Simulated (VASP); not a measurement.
# Cu (Cmcm) in VASP: further runs

Aim: see how the results for Cu move with the level of theory and the settings. Levels: PBEsol, PBE. Tasks: relaxation of cell and atoms, single point.

Everything below comes from runs of VASP 6.6.1. Logs are shortened: lines on timing, memory, paths and dates and some standing lists are left out, and cuts for length are marked.

## Step 1: The cell of the first run

Symmetry: Cmcm, No. 63, orthorhombic system. The conventional cell has a = 2.437 Å, b = 7.953 Å, c = 2.475 Å, α = 90.00°, β = 90.00°, γ = 90.00°. Cu (site symmetry m2m) has 10 Cu at 2.44 to 2.54 Å within 3.2 Å.

## Step 2: Relaxation of cell and atoms, PBEsol, target pressure 20 GPa, at which the enthalpy is minimised

Input file INCAR:

```
ALGO = Normal
EDIFF = 1E-6
EDIFFG = -0.01
ENCUT = 600
GGA = PS
IBRION = 2
ISIF = 3
ISMEAR = -1
LASPH = True
LCHARG = False
LREAL = False
LWAVE = False
NELM = 80
NSW = 80
PREC = Accurate
PSTRESS = 200.0
SIGMA = 0.05
```

Input file KPOINTS:

```
k-points
0
Gamma
  11 11 11
```

Input file POSCAR:

```
Cu
1.0
    1.2184636900     -3.9763780104      0.0000000000
    1.2184636900      3.9763780104      0.0000000000
    0.0000000000      0.0000000000      2.4754955235
Cu
2
Direct
    0.8661333500      0.1338666500      0.7500000000
    0.1338666500      0.8661333500      0.2500000000
```

Potentials or basis: VASP PAW PBE potentials, release 64 (Cu).

Run with:

```
cat potpaw_PBE.64/Cu/POTCAR > POTCAR
mpirun -np 1 vasp_std > vasp.out
```

OUTCAR:

```text
EDIFF = 1E-6
   EDIFFG = -0.01
   ENCUT = 600
   GGA = PS
   IBRION = 2
   ISIF = 3
   ISMEAR = -1
   LASPH = True
   LREAL = False
   NELM = 80
   NSW = 80
   PREC = Accurate
   PSTRESS = 200.0

 ion  position               nearest neighbor table
   1  0.866  0.134  0.750-   2 2.46   2 2.46   2 2.54   2 2.54   2 2.54   2 2.54
   2  0.134  0.866  0.250-   1 2.46   1 2.46   1 2.54   1 2.54   1 2.54   1 2.54

  LATTYP: Found a base centered orthorhombic cell.
 ALAT       =     2.4369273800
 B/A-ratio  =     3.2634357864
 C/A-ratio  =     1.0158265461

  Lattice vectors:

 A1 = (   1.2184636900,  -3.9763780104,   0.0000000000)
 A2 = (   1.2184636900,   3.9763780104,   0.0000000000)
 A3 = (   0.0000000000,   0.0000000000,   2.4754955235)

Analysis of symmetry for initial positions (statically):
=====================================================================
 Subroutine PRICEL returns:
 Original cell was already a primitive cell.

 Routine SETGRP: Setting up the symmetry group for a
 base centered orthorhombic supercell.

 Subroutine GETGRP returns: Found  8 space group operations
 (whereof  4 operations were pure point group operations)
 out of a pool of  8 trial point group operations.

The static configuration has the point symmetry C_2h.
 The point group associated with its full space group is D_2h.

Analysis of symmetry for dynamics (positions and initial velocities):
=====================================================================
 Subroutine PRICEL returns:
 Original cell was already a primitive cell.

 Routine SETGRP: Setting up the symmetry group for a
 base centered orthorhombic supercell.

 Subroutine GETGRP returns: Found  8 space group operations
 (whereof  4 operations were pure point group operations)
 out of a pool of  8 trial point group operations.

The dynamic configuration has the point symmetry C_2h.
 The point group associated with its full space group is D_2h.

 Subroutine INISYM returns: Found  8 space group operations
 (whereof  4 operations are pure point group operations),
 and found     1 'primitive' translations

----------------------------------------------------------------------------------------

                                     Primitive cell

  volume of cell :      23.9879

  direct lattice vectors                    reciprocal lattice vectors
     1.218463690 -3.976378010  0.000000000     0.410352811 -0.125742572  0.000000000
     1.218463690  3.976378010  0.000000000     0.410352811  0.125742572  0.000000000
     0.000000000  0.000000000  2.475495523     0.000000000  0.000000000  0.403959527

  length of vectors
     4.158874348  4.158874348  2.475495523     0.429186001  0.429186001  0.403959527

  position of ions in fractional coordinates (direct lattice)
     0.866133350  0.133866650  0.750000000
     0.133866650  0.866133350  0.250000000

  ion indices of the primitive-cell ions
   primitive index   ion index
                 1           1
                 2           2

----------------------------------------------------------------------------------------

 KPOINTS: k-points

Automatic generation of k-mesh.
 Grid dimensions read from file:
 generate k-points for:   11   11   11

 Generating k-lattice:

  Cartesian coordinates                     Fractional coordinates (reciprocal lattice)
     0.037304801 -0.011431143  0.000000000     0.090909091  0.000000000  0.000000000
     0.037304801  0.011431143  0.000000000     0.000000000  0.090909091  0.000000000
     0.000000000  0.000000000  0.036723593     0.000000000  0.000000000  0.090909091

  Length of vectors
     0.039016909  0.039016909  0.036723593

  Shift w.r.t. Gamma in fractional coordinates (k-lattice)
     0.000000000  0.000000000  0.000000000

 Subroutine IBZKPT returns following result:
 ===========================================

 Found    216 irreducible k-points:

 Following reciprocal coordinates:
            Coordinates               Weight
  0.000000  0.000000  0.000000      1.000000
  0.090909 -0.000000  0.000000      4.000000
  0.181818  0.000000  0.000000      4.000000
  0.272727  0.000000  0.000000      4.000000
  0.363636 -0.000000  0.000000      4.000000
  0.454545 -0.000000  0.000000      4.000000
[... 16 lines left out ...]
 -0.272727  0.181818  0.000000      4.000000
 -0.181818  0.181818  0.000000      2.000000
 [... further k-points ...]
   k-points           NKPTS =    216   k-points in BZ     NKDIM =    216   number of bands    NBANDS=     15
   number of dos      NEDOS =    301   number of ions     NIONS =      2
   total plane-waves  NPLWV =  25920
   dimension x,y,z NGX =    36 NGY =   36 NGZ =   20
   dimension x,y,z NGXF=    72 NGYF=   72 NGZF=   40
   ions per type =               2
   NGX,Y,Z   is equivalent  to a cutoff of  14.39, 14.39, 13.43 a.u.
   NGXF,Y,Z  is equivalent  to a cutoff of  28.78, 28.78, 26.86 a.u.
 SYSTEM =  unknown system
   PREC   = accura    normal or accurate (medium, high low for compatibility)
   ISTART =      0    job   : 0-new  1-cont  2-samecut
   ICHARG =      2    charge: 1-file 2-atom 10-const
   ISPIN  =      1    spin polarized calculation?
   LNONCOLLINEAR =      F non collinear calculations
   LSORBIT =      F    spin-orbit coupling
   LASPH  =      T    aspherical Exc in radial PAW
   ENCUT  =  600.0 eV  44.10 Ry    6.64 a.u.   8.31  8.31  4.94*2*pi/ulx,y,z
   NELM   =     80;   NELMIN=  2; NELMDL= -5     # of ELM steps
   EDIFF  = 0.1E-05   stopping-criterion for ELM
   LREAL  =      F    real-space projection
   EDIFFG = -.1E-01   stopping-criterion for IOM
   NSW    =     80    number of steps for IOM
   IBRION =      2    ionic relax: 0-MD 1-quasi-New 2-CG
   NFREE  =      1    steps in history (QN), initial steepest desc. (CG)
   ISIF   =      3    stress and relaxation
   ISYM   =      2    0-nonsym 1-usesym 2-fastsym
   POTIM  = 0.5000    time-step for ionic-motion
   TEBEG  =    0.0;   TEEND  =   0.0 temperature during run
   PSTRESS=  200.0 pullay stress
   NELECT =      22.0000    total number of electrons
   NUPDOWN=      -1.0000    fix difference up-down
   EMIN   =  10.00;   EMAX   =-10.00  energy-range for DOS
   EFERMI =   0.00;   METHOD = LEGACY
   ISMEAR =    -1;   SIGMA  =   0.05  broadening in eV -4-tet -1-fermi 0-gaus
   EFERMI_NEDOS =   21; number of points for ismear=-14 and -15
   IALGO  =     38    algorithm
   IMIX   =      4    mixing-type and parameters
     AMIX     =   0.40;   BMIX     =  1.00
     AMIX_MAG =   1.60;   BMIX_MAG =  1.00
  volume/ion in A,a.u.               =      11.99        80.94
  Fermi-wavevector in a.u.,A,eV,Ry     =   1.590566  3.005733 34.421366  2.529899
  Thomas-Fermi vector in A             =   2.689241
   LORBIT       =      0    0 simple, 1 ext, 2 COOP (PROOUT), +10 PAW based schemes
   GGA     = PS    functional components
   LHFCALC =     F    Hartree Fock is set to
   AEXX    =    0.0000 exact exchange contribution
   IVDW    =     0    specifies the selected vdW correction
   LEPSILON=     F    determine dielectric tensor
   LRPA    =     F    only Hartree local field effects (RPA)
 conjugate gradient relaxation of ions
 non-spin polarized calculation
  energy-cutoff  :      600.00
  volume of cell :       23.99
 maximum number of plane-waves:       813
 NGX is ok and might be reduce to    36

--------------------------------------- Ionic step        1  -------------------------------------------

 number of electron      22.0000013 magnetization

 Free energy of the ion-electron system (eV)
  ---------------------------------------------------
  ext. energy  EPLUGINS =         0.00000000
  ---------------------------------------------------
  free energy    TOTEN  =        -8.30656948 eV

  energy without entropy =       -8.30234468  energy(sigma->0) =       -8.30445708

------------------------ aborting loop because EDIFF is reached ----------------------------------------

  FORCE on cell =-STRESS in cart. coord.  units (eV):
  Direction    XX          YY          ZZ          XY          YZ          ZX
  --------------------------------------------------------------------------------------
  -------------------------------------------------------------------------------------
  Total       -0.0897777     -0.2075061     -0.0552338      0.0000000      0.0000000      0.0000000
  in kB       -5.9963487    -13.8595508     -3.6891204      0.0000000      0.0000000      0.0000000
  external PRESSURE =    -207.8483400 kB  Pullay stress =     200.0000000 kB
[... 23 lines left out ...]
  enthalpy is  TOTEN    =        -5.3121557210 eV   P V=        2.9944137582

--------------------------------------- Ionic step        2  -------------------------------------------

 number of electron      22.0000004 magnetization

 E-fermi :  10.4846     XC(G=0): -14.2005

 val. band max:       10.4371230561   @ k =   0.4545   0.1818   0.0000
 cond. band min:      10.5337727131   @ k =   0.4545   0.0909   0.1818
 fundamental gap:      0.0966496570
 Fermi energy:        10.4845887365

 k-point     1 :       0.0000    0.0000    0.0000
  band No.  band energies     occupation
      1      -0.7332      2.00000
      2       3.9289      2.00000
      3       4.9502      2.00000
      4       5.6330      2.00000
      5       6.5961      2.00000
      6       7.0134      2.00000
      7       7.5924      2.00000
      8       8.0294      2.00000
      9       8.3231      2.00000
     10       8.5248      2.00000
     11       8.8861      2.00000
     12       9.9156      1.99998
     13      16.7722      0.00000
     14      27.2893      0.00000
     15      31.8116      0.00000
[... 397 lines left out ...]
 k-point    24 :      -0.1818    0.1818    0.0000
  band No.  band energies     occupation
      1      -0.3426      2.00000
      2       3.8506      2.00000
      3       4.8366      2.00000
      4       5.7156      2.00000
      5       6.7508      2.00000
      6       6.8269      2.00000
      7       7.3275      2.00000
      8       8.2708      2.00000
      9       8.3381      2.00000
     10       8.5784      2.00000
     11       8.5787      2.00000
     12       8.6687      2.00000
     13      18.9961      0.00000
     14      27.8712      0.00000
     15      29.9393      0.00000

 [... further k-points ...]
[... 5 lines left out ...]
  --------------------------------------------------------------------------------------
  -------------------------------------------------------------------------------------
  Total        6.7148595      7.3133845      7.3980590      0.0000000      0.0000000      0.0000000
  in kB      566.7890242    617.3094247    624.4566455      0.0000000      0.0000000      0.0000000
  external PRESSURE =     402.8516981 kB  Pullay stress =     200.0000000 kB
[... 251 lines left out ...]
  enthalpy is  TOTEN    =        -5.4919631892 eV   P V=        2.6878045111

--------------------------------------- Ionic step        9  -------------------------------------------

 number of electron      21.9999983 magnetization

 Free energy of the ion-electron system (eV)
  ---------------------------------------------------
  ext. energy  EPLUGINS =         0.00000000
  ---------------------------------------------------
  free energy    TOTEN  =        -8.17436665 eV

  energy without entropy =       -8.17101939  energy(sigma->0) =       -8.17269302

 E-fermi :   8.6391     XC(G=0): -13.4361

 val. band max:        8.6209893990   @ k =   0.4545   0.1818   0.0000
 cond. band min:       8.7057506670   @ k =   0.4545   0.0909   0.1818
 fundamental gap:      0.0847612679
 Fermi energy:         8.6390602851

 k-point     1 :       0.0000    0.0000    0.0000
  band No.  band energies     occupation
      1      -1.4992      2.00000
      2       2.9994      2.00000
      3       3.8784      2.00000
      4       4.4069      2.00000
      5       5.2310      2.00000
      6       5.5994      2.00000
      7       6.1159      2.00000
      8       6.4348      2.00000
      9       6.6921      2.00000
     10       6.8380      2.00000
     11       7.1382      2.00000
     12       8.3096      1.99725
     13      14.1050      0.00000
     14      24.1410      0.00000
     15      28.5914      0.00000
[... 397 lines left out ...]
 k-point    24 :      -0.1818    0.1818    0.0000
  band No.  band energies     occupation
      1      -1.1434      2.00000
      2       2.8991      2.00000
      3       3.7870      2.00000
      4       4.4739      2.00000
      5       5.3605      2.00000
      6       5.4518      2.00000
      7       5.8895      2.00000
      8       6.6460      2.00000
      9       6.6943      2.00000
     10       6.8850      2.00000
     11       6.9585      2.00000
     12       6.9928      2.00000
     13      16.2723      0.00000
     14      24.6610      0.00000
     15      26.9056      0.00000

 [... further k-points ...]
[... 5 lines left out ...]
  --------------------------------------------------------------------------------------
  -------------------------------------------------------------------------------------
  Total        2.6792052      2.7012879      2.6780907      0.0000000     -0.0000000      0.0000000
  in kB      199.7666159    201.4131432    199.6835125      0.0000000     -0.0000000      0.0000000
  external PRESSURE =       0.2877572 kB  Pullay stress =     200.0000000 kB
[... 17 lines left out ...]
  FREE ENERGIE OF THE ION-ELECTRON SYSTEM (eV)
  ---------------------------------------------------
  free  energy   TOTEN  =        -8.1743666506 eV

  energy  without entropy=       -8.1710193886  energy(sigma->0) =       -8.17269302

  enthalpy is  TOTEN    =        -5.4920313635 eV   P V=        2.6823352871

 reached required accuracy - stopping structural energy minimisation
```

It took 12 min on 1 thread of Intel Xeon 8259CL, shared host; peak memory 0.25 GiB.

Results:

* Free energy: -8.1744 eV
* Relaxed volume: 10.74 Å³/atom
* Relaxed cell: a = 4.005 Å, b = 4.005 Å, c = 2.396 Å, α = 90.00°, β = 90.00°, γ = 146.01°
* Space group after relaxing (to 0.1 Å): Cmcm (No. 63)
* Energy change on relaxing (the run minimises the enthalpy): +66.1 meV/atom
* Ionic steps: 9
* Pressure after relaxing: 20.0 GPa
* Band gap on the k mesh: zero (bands 11 and 12 overlap by 5.73 eV)

The path:
| step | energy change (eV) | largest force (eV/Å) | pressure (GPa) | volume (Å³) |
| --- | --- | --- | --- | --- |
| 1 | 0.0000 | 0.0009 | -0.78 | 23.99 |
| 2 | 0.7303 | 0.4329 | 60.29 | 18.98 |
| 3 | 0.1237 | 0.1567 | 19.35 | 21.57 |
| 4 | 0.1296 | 0.1611 | 19.85 | 21.52 |
| 5 | 0.1356 | 0.1650 | 20.39 | 21.47 |
| 6 | 0.1369 | 0.0068 | 20.45 | 21.45 |
| 7 | 0.1370 | 0.0008 | 20.43 | 21.45 |
| 8 | 0.1268 | 0.0005 | 19.54 | 21.53 |
| 9 | 0.1322 | 0.0007 | 20.03 | 21.49 |

Final structure:
```
Cu
1.0
     1.17074   -3.83015    0.00000
     1.17074    3.83015    0.00000
     0.00000    0.00000    2.39601
Cu
2
Direct
  0.86709 0.13291 0.75000
  0.13291 0.86709 0.25000
```

Levels at points of the mesh, in eV from the Fermi level:
```
           k point  band 7  band 8  band 9  band 10  band 11  band 12  band 13  band 14  band 15
(0.00, 0.00, 0.00)   -2.52   -2.20   -1.95    -1.80    -1.50    -0.33     5.47    15.50    19.95
```

Caveat: the cell is relaxed towards a set pressure, so the run minimises the enthalpy, not the energy; the PAW data sets were made with another functional, which shifts forces and pressure a little.

## Step 3: Relaxation of cell and atoms, PBEsol, target pressure 20 GPa, at which the enthalpy is minimised

Input file INCAR:

```
SYSTEM = Cu
PREC = Accurate
ENCUT = 600
EDIFF = 1E-6
ISMEAR = -1
SIGMA = 0.05
LREAL = .False.
LASPH = .True.
NELM = 60
ALGO = Fast
ISIF = 3
LWAVE = .False.
LCHARG = .False.
GGA = PS
IBRION = 2
NSW = 60
EDIFFG = -0.01
PSTRESS = 200.0
```

Input file KPOINTS:

```
regular mesh
0
Gamma
  11 11 11
  0 0 0
```

POSCAR is that of step 2.

Potentials or basis: VASP PAW PBE potentials, release 64 (Cu).

Run with:

```
cat potpaw_PBE.64/Cu/POTCAR > POTCAR
mpirun -np 1 vasp_std > vasp.out
```

It took 5.5 min on 1 thread of Intel Xeon Platinum 8488C (Sapphire Rapids), shared host; peak memory 0.24 GiB.

Results (log left out):

```yaml
Free_energy: -8.1736 eV
Relaxed_volume: 10.74 Å³/atom
Relaxed_cell: a = 4.004 Å, b = 4.004 Å, c = 2.396 Å, α = 90.00°, β = 90.00°, γ = 145.99°
Space_group_after_relaxing_to_0.1_Å: Cmcm (No. 63)
Energy_change_on_relaxing_the_run_minimises_the_enthalpy: +66.5 meV/atom
Ionic_steps: 5
Pressure_after_relaxing: 20.0 GPa
Largest_force_after_relaxing: 0.004 eV/Å
Band_gap_on_the_k_mesh: zero (bands 11 and 12 overlap by 5.73 eV)
```

Forces in eV/Å, atoms in the order of the input:
```
Cu   0.000 -0.004  0.000
Cu   0.000  0.004  0.000
```

Stress tensor (GPa, compression positive):
```
19.86  0.00  0.00
 0.00 20.14  0.00
 0.00  0.00 19.96
```

Step by step:
| step | energy change (eV) | largest force (eV/Å) | pressure (GPa) | volume (Å³) |
| --- | --- | --- | --- | --- |
| 1 | 0.0000 | 0.0001 | -0.98 | 23.99 |
| 2 | 0.7466 | 0.4372 | 60.27 | 18.94 |
| 3 | 0.1204 | 0.1546 | 18.76 | 21.60 |
| 4 | 0.1319 | 0.1623 | 20.15 | 21.50 |
| 5 | 0.1330 | 0.0043 | 19.99 | 21.48 |

Final structure:
```cif
data_structure
_symmetry_space_group_name_H-M 'P 1'
_symmetry_Int_Tables_number 1
_cell_length_a 4.0040
_cell_length_b 4.0040
_cell_length_c 2.3955
_cell_angle_alpha 90.000
_cell_angle_beta 90.000
_cell_angle_gamma 145.989
_cell_volume 21.48
loop_
_atom_site_label
_atom_site_type_symbol
_atom_site_fract_x
_atom_site_fract_y
_atom_site_fract_z
_atom_site_occupancy
Cu1 Cu 0.86705 0.13295 0.75000 1
Cu2 Cu 0.13295 0.86705 0.25000 1
```

Levels at points of the mesh, in eV from the Fermi level:
```csv
k point,band 7,band 8,band 9,band 10,band 11,band 12,band 13,band 14,band 15
"(0.00, 0.00, 0.00)",-2.53,-2.21,-1.95,-1.80,-1.50,-0.33,5.47,15.51,19.94
```

Caveat: the cell is relaxed towards a set pressure, so the run minimises the enthalpy, not the energy; the PAW data sets were made with another functional, which shifts forces and pressure a little.

(Continued in part 2 of 2.)

The gap in the log of VASP goes by the Fermi energy; the results here count the filled bands.